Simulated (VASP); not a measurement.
Set up this calculation in VASP 6.6.1, as the native input.

```yaml
Task: single point
Functional: LDA
Potentials_or_basis: VASP PAW LDA potentials, release 64 (Na_pv)
Cutoff: 520 eV
k_mesh: 12 × 12 × 10
Occupations: gaussian, width 0.15 eV
Spin: no spin polarisation
Dipole_correction: no
Further_INCAR_settings: ALGO = Normal; EDIFF = 1e-06; NBANDS = 14
```

The structure of Na lies in POSCAR:

```
Na
1.0
    0.0000000000     -3.6205084948      0.0000000000
   -3.6205084948      0.0000000000      0.0000000000
    0.0000000000      0.0000000000     -5.0841636952
Na
2
Direct
    0.5000000000      0.5000000000      0.5000000000
    0.0000000000      0.0000000000      0.0000000000
```

These files were run (other wordings do the same):

INCAR

```
PREC = Accurate
ENCUT = 520
EDIFF = 1E-6
ISMEAR = 0
SIGMA = 0.15
LREAL = F
LASPH = T
NELM = 100
ALGO = Normal
ISIF = 2
LWAVE = F
LCHARG = T
GGA = CA
LELF = T
LVHAR = T
NBANDS = 14
```

KPOINTS

```
Automatic mesh
0
Gamma
  12 12 10
```

Potentials or basis: VASP PAW LDA potentials, release 64 (Na_pv).

Command:

```sh
$ cat potpaw_LDA.64/Na_pv/POTCAR > POTCAR
$ mpirun -np 1 vasp_std > vasp.out
```

It gave:

```
Pressure               : 0.0 GPa
Band gap on the k mesh : zero (bands 7 and 8 overlap by 5.17 eV)
```

It took 38 s on 1 thread of Intel(R) Xeon(R) 6975P-C (Granite Rapids) (shared host), peak memory 0.23 GiB.
